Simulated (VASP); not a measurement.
A run of VASP 6.6.1 is set up as follows.

INCAR

```
SYSTEM = Na3AlO3
PREC     = Accurate       ! precision mode
ENCUT    = 600            ! plane-wave cutoff, eV
EDIFF    = 1E-6           ! SCF threshold, eV
ISMEAR   = 0              ! smearing method
SIGMA    = 0.15           ! smearing width, eV
LREAL    = .FALSE.        ! projectors in reciprocal space
LASPH    = .TRUE.         ! aspherical terms in the spheres
NELM     = 120            ! most SCF steps
ALGO     = Normal         ! electronic algorithm
ISIF     = 2              ! what is computed and relaxed
LWAVE    = .FALSE.        ! write WAVECAR
LCHARG   = .FALSE.        ! write CHGCAR
GGA      = PE             ! functional
NBANDS   = 30             ! bands
GGA_COMPAT= .FALSE.
```

File KPOINTS:

```
Automatic mesh
0
G
  4 4 2
  0 0 0
```

The input POSCAR:

```
Na3AlO3
1.0
    3.3424705357      0.0000000000      0.0000000000
    0.0000000000      3.3424705357      0.0000000000
    0.0000000000      0.0000000000      9.5218945797
Na Al O
3 1 3
Direct
    0.5000000000      0.5000000000      0.2395285661
    0.5000000000      0.5000000000      0.7604714339
    0.0000000000      0.0000000000      0.0000000000
    0.0000000000      0.0000000000      0.5000000000
    0.0000000000      0.0000000000      0.3246214842
    0.0000000000      0.0000000000      0.6753785158
    0.5000000000      0.5000000000      0.0000000000
```

Potentials or basis: VASP PAW PBE potentials, release 64 (Na_pv, Al, O).

The run is started by

```console
$ cat potpaw_PBE.64/Na_pv/POTCAR potpaw_PBE.64/Al/POTCAR potpaw_PBE.64/O/POTCAR > POTCAR
$ mpirun -np 1 vasp_std > vasp.out
```

(1) Estimate the pressure.

(2) Estimate the largest force.

(3) Estimate the band gap on the k mesh.

## Answers

(1) 0.0 GPa.

(2) 0.083 eV/Å.

(3) zero (bands 21 and 22 overlap by 0.01 eV).

Caveat: the k points lie up to 0.47 Å⁻¹ apart; semilocal functionals underestimate gaps, and a narrow one can read as zero.

Timing: the PBE single point behind this (7 atoms in its input) needed 1.8 min on one MPI rank of Intel Xeon 8481C. The host was shared with other jobs, which can slow a run.
